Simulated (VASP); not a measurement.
# InP in VASP: further runs

Runs on InP. Level: LDA. Tasks: single point.

Everything below comes from runs of VASP 6.6.1. Logs are shortened: lines on timing, memory, paths and dates and some standing lists are left out, and cuts for length are marked.

### 1 The cell of the first run

The cell holds a slab with vacuum, 2 atoms: a = 4.079 Å, b = 4.079 Å, c = 28.000 Å, α = 90.00°, β = 90.00°, γ = 120.00°.

### 2 Single point, LDA

Input file INCAR:

```
SYSTEM = InP
  PREC = Accurate
  ENCUT = 400
  EDIFF = 1E-6
  ISMEAR = 0
  SIGMA = 0.02
  LREAL = .FALSE.
  LASPH = .TRUE.
  NELM = 120
  ALGO = Normal
  ISIF = 2
  LWAVE = .FALSE.
  LCHARG = .FALSE.
  LDIPOL = .TRUE.
  IDIPOL = 3
  DIPOL = 0.5 0.5 0.500
  GGA = CA
  NBANDS = 16
  GGA_COMPAT = .FALSE.
  NELMDL = -8
```

Input file KPOINTS:

```
regular mesh
0
G
  9 9 1
  0 0 0
```

Input file POSCAR:

```
InP
1.0
    4.0790000000      0.0000000000      0.0000000000
   -2.0395000000      3.5325176220      0.0000000000
    0.0000000000      0.0000000000     28.0000000000
In P
1 1
Direct
    0.3333333333      0.6666666667      0.5127500000
    0.6666666667      0.3333333333      0.4872500000
```

Potentials or basis: VASP PAW LDA potentials, release 64 (In_d, P).

Command:

```console
cat potpaw_LDA.64/In_d/POTCAR potpaw_LDA.64/P/POTCAR > POTCAR
mpirun -np 1 vasp_std > vasp.out
```

OUTCAR:

```text
SYSTEM = InP
   PREC = Accurate
   ENCUT = 400
   EDIFF = 1E-6
   ISMEAR = 0
   LREAL = .FALSE.
   LASPH = .TRUE.
   NELM = 120
   ISIF = 2
   GGA = CA
   NELMDL = -8

 ion  position               nearest neighbor table
   1  0.333  0.667  0.513-   2 2.46   2 2.46   2 2.46
   2  0.667  0.333  0.487-   1 2.46   1 2.46   1 2.46

  LATTYP: Found a hexagonal cell.
 ALAT       =     4.0790000000
 C/A-ratio  =     6.8644275558

  Lattice vectors:

 A1 = (   4.0790000000,   0.0000000000,   0.0000000000)
 A2 = (  -2.0395000000,   3.5325176220,   0.0000000000)
 A3 = (   0.0000000000,   0.0000000000,  28.0000000000)

Analysis of symmetry for initial positions (statically):
=====================================================================
 Subroutine PRICEL returns:
 Original cell was already a primitive cell.

 Routine SETGRP: Setting up the symmetry group for a
 hexagonal supercell.

 Subroutine GETGRP returns: Found  6 space group operations
 (whereof  6 operations were pure point group operations)
 out of a pool of 24 trial point group operations.

The static configuration has the point symmetry C_3v.

Analysis of symmetry for dynamics (positions and initial velocities):
=====================================================================
 Subroutine PRICEL returns:
 Original cell was already a primitive cell.

 Routine SETGRP: Setting up the symmetry group for a
 hexagonal supercell.

 Subroutine GETGRP returns: Found  6 space group operations
 (whereof  6 operations were pure point group operations)
 out of a pool of 24 trial point group operations.

The dynamic configuration has the point symmetry C_3v.

 Subroutine INISYM returns: Found  6 space group operations
 (whereof  6 operations are pure point group operations),
 and found     1 'primitive' translations

----------------------------------------------------------------------------------------

                                     Primitive cell

  volume of cell :     403.4559

  direct lattice vectors                    reciprocal lattice vectors
     4.079000000  0.000000000  0.000000000     0.245158127  0.141542111  0.000000000
    -2.039500000  3.532517622  0.000000000     0.000000000  0.283084221  0.000000000
     0.000000000  0.000000000 28.000000000     0.000000000  0.000000000  0.035714286

  length of vectors
     4.079000000  4.079000000 28.000000000     0.283084221  0.283084221  0.035714286

[... 72 lines left out ...]
   NFREE  =      0    steps in history (QN), initial steepest desc. (CG)
   ISIF   =      2    stress and relaxation
   ISYM   =      2    0-nonsym 1-usesym 2-fastsym
   POTIM  = 0.5000    time-step for ionic-motion
   TEBEG  =    0.0;   TEEND  =   0.0 temperature during run
   PSTRESS=    0.0 pullay stress
   NELECT =      18.0000    total number of electrons
   NUPDOWN=      -1.0000    fix difference up-down
   EMIN   =  10.00;   EMAX   =-10.00  energy-range for DOS
   EFERMI =   0.00;   METHOD = LEGACY
   ISMEAR =     0;   SIGMA  =   0.02  broadening in eV -4-tet -1-fermi 0-gaus
   EFERMI_NEDOS =   21; number of points for ismear=-14 and -15
   IALGO  =     38    algorithm
   IMIX   =      4    mixing-type and parameters
     AMIX     =   0.40;   BMIX     =  1.00
     AMIX_MAG =   1.60;   BMIX_MAG =  1.00
  volume/ion in A,a.u.               =     201.73      1361.33
  Fermi-wavevector in a.u.,A,eV,Ry     =   0.580631  1.097234  4.586966  0.337132
  Thomas-Fermi vector in A             =   1.624815
   LORBIT       =      0    0 simple, 1 ext, 2 COOP (PROOUT), +10 PAW based schemes
   GGA     = CA    functional components
   LHFCALC =     F    Hartree Fock is set to
   AEXX    =    0.0000 exact exchange contribution
   IVDW    =     0    specifies the selected vdW correction
   LEPSILON=     F    determine dielectric tensor
   LRPA    =     F    only Hartree local field effects (RPA)
 non-spin polarized calculation
 Gauss-broadening in eV      SIGMA  =   0.02
  energy-cutoff  :      400.00
  volume of cell :      403.46
 maximum number of plane-waves:      7379
 NGX is ok and might be reduce to    28
   NGX = 13   NGY = 13   NGZ = 91

 dipolmoment           0.000000      0.000000      0.000002 electrons x Angstroem

 number of electron      17.9999992 magnetization

 dipolmoment           0.000000      0.000000     -0.104434 electrons x Angstroem

 Free energy of the ion-electron system (eV)
  ---------------------------------------------------
  ext. energy  EPLUGINS =         0.00000000
  ---------------------------------------------------
  free energy    TOTEN  =        -8.48332830 eV

  energy without entropy =       -8.48332830  energy(sigma->0) =       -8.48332830

 E-fermi :  -3.7775     XC(G=0):  -1.6674

 val. band max:       -3.8787780122   @ k =   0.0000   0.0000   0.0000
 cond. band min:      -2.4110661988   @ k =   0.0000   0.0000   0.0000
 fundamental gap:      1.4677118134
 Fermi energy:        -3.7774957259

 k-point     1 :       0.0000    0.0000    0.0000
  band No.  band energies     occupation
      1     -17.9734      2.00000
      2     -17.8717      2.00000
      3     -17.8717      2.00000
      4     -17.7389      2.00000
      5     -17.7389      2.00000
      6     -14.2676      2.00000
[... 205 lines left out ...]
      3     -17.8343      2.00000
      4     -17.7441      2.00000
      5     -17.7097      2.00000
      6     -12.4436      2.00000
[... 8 lines left out ...]
     15       3.7492      0.00000
     16       4.3579      0.00000

------------------------ aborting loop because EDIFF is reached ----------------------------------------

 vacuum level on the upper side and lower side of the slab       (xc-potential included)        -0.649         0.635

  FORCE on cell =-STRESS in cart. coord.  units (eV):
  Direction    XX          YY          ZZ          XY          YZ          ZX
  --------------------------------------------------------------------------------------
  -------------------------------------------------------------------------------------
  Total        0.1238929      0.1238929     -0.3727545      0.0000000      0.0000000     -0.0000000
  in kB        0.4919954      0.4919954     -1.4802580      0.0000000      0.0000000     -0.0000000
  external PRESSURE =      -0.1654224 kB  Pullay stress =       0.0000000 kB

 VOLUME and BASIS-vectors are now :
 -----------------------------------------------------------------------------
  energy-cutoff  :      400.00
  volume of cell :      403.46
      direct lattice vectors                 reciprocal lattice vectors
     4.079000000  0.000000000  0.000000000     0.245158127  0.141542111  0.000000000
    -2.039500000  3.532517622  0.000000000     0.000000000  0.283084221  0.000000000
     0.000000000  0.000000000 28.000000000     0.000000000  0.000000000  0.035714286

 POSITION                                       TOTAL-FORCE (eV/Angst)
 -----------------------------------------------------------------------------------
     -0.00000      2.35501     14.35700         0.000000      0.000000     -0.500783
      2.03950      1.17751     13.64300        -0.000000     -0.000000      0.500783
 -----------------------------------------------------------------------------------
    total drift:                                0.000000     -0.000001     -0.001009

  FREE ENERGIE OF THE ION-ELECTRON SYSTEM (eV)
  ---------------------------------------------------
  free  energy   TOTEN  =        -8.4833283029 eV

  energy  without entropy=       -8.4833283029  energy(sigma->0) =       -8.48332830

 vacuum level on the upper side and lower side of the slab         0.561         1.873
```

Run time: 2.2 min. Hardware: 1 thread of Intel Xeon (Emerald Rapids), shared host; peak memory 0.31 GiB.

Results:

| Quantity | Value |
| --- | --- |
| Free energy | -8.4833 eV |
| Largest force | 0.501 eV/Å |
| Band gap on the k mesh | 1.47 eV |

Forces on the atoms (eV/Å):
```
In   0.000  0.000 -0.501
P    0.000  0.000  0.501
```

Caveat: spin-orbit coupling is left out, which moves the levels of the heavy elements.

### 3 Single point, LDA

This run uses another cell than the first one.

Input file INCAR:

```
ALGO = Normal ; DIPOL = 0.5 0.5 0.500
EDIFF = 1E-6 ; ENCUT = 400
GGA_COMPAT = False ; IDIPOL = 3
ISIF = 2 ; ISMEAR = 0
LASPH = True ; LCHARG = False
LDIPOL = True ; LREAL = False
LWAVE = False ; NBANDS = 16
NELM = 120 ; NELMDL = -8
PREC = Accurate ; SIGMA = 0.02
```

Input file KPOINTS:

```
k-points
0
Gamma
  9 9 1
```

Input file POSCAR:

```
InP
1.0
    3.8790000000      0.0000000000      0.0000000000
   -1.9395000000      3.3593125413      0.0000000000
    0.0000000000      0.0000000000     28.0000000000
In P
1 1
Direct
    0.3333333333      0.6666666667      0.5025535714
    0.6666666667      0.3333333333      0.4974464286
```

Potentials or basis: VASP PAW LDA potentials, release 64 (In_d, P).

Command:

```console
cat potpaw_LDA.64/In_d/POTCAR potpaw_LDA.64/P/POTCAR > POTCAR
mpirun -np 1 vasp_std > vasp.out
```

Run time: 1.8 min. Hardware: 1 thread of Intel Xeon (Emerald Rapids), shared host; peak memory 0.3 GiB.

Results (log left out):

| Property | Result |
| --- | --- |
| Free energy | -7.9594 eV |
| Largest force | 0.350 eV/Å |
| Band gap on the k mesh | 2.23 eV |

Forces on the atoms (eV/Å):
```
In   0.000  0.000  0.350
P    0.000  0.000 -0.350
```

Levels at points of the mesh, in eV from the valence-band top:
| k point | band 6 | band 7 | band 8 | band 9 | band 10 | band 11 | band 12 | band 13 |
| --- | --- | --- | --- | --- | --- | --- | --- | --- |
| (0.00, 0.00, 0.00) | -11.02 | -2.50 | 0.00 | 0.00 | 2.23 | 4.21 | 4.93 | 5.25 |

Caveat: spin-orbit coupling is left out, which moves the levels of the heavy elements.
